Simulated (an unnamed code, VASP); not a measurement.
# Zr: VASP beside the unnamed code

```
Zr
1.0
    -2.71031    2.71077    1.47747
     2.71077   -2.71031    1.47747
     2.70988    2.70988   -1.47662
Zr
2
Cartesian
  -0.0004 5.4206 0.0009
  -0.0001 2.7105 0.7392
```

Alike in both runs: task single point; functional BLYP; k mesh 13 × 13 × 9; occupations fermi-dirac, width 0.1 eV; no spin polarisation.

|  | VASP | unnamed code |
| --- | --- | --- |
| version | VASP 6.6.1 | unnamed code |
| potentials or method | VASP PAW PBE potentials, release 64 (Zr_sv) | plane waves (420 eV) with PAW, scalar-relativistic |
| plane-wave cutoff (eV) | 500 | 420 |
| valence electrons in the cell | 24 | 24 |

The unnamed code gave:

| Property | Result |
| --- | --- |
| pressure (GPa) | 11.8 |
| traceless stress, the component that is largest in VASP (GPa) | 0.42 |

**Question.** What did VASP give for the same quantities?

**Answer.** Pressure (GPa): 11.9; traceless stress, the component that is largest in VASP (GPa): 0.40.

VASP's potentials were made for PBE, not for BLYP. The functional is the same, so the differences come from potentials, cutoffs and numerics.

Time and hardware:

- unnamed code: 7.4 s of wall time on 2 threads of an Arm Neoverse V1.

Each time is that of a single run on a shared host, so it is rough. A time includes anything else that the run computed. The unnamed code was a development build. These times show the scale of the cost.
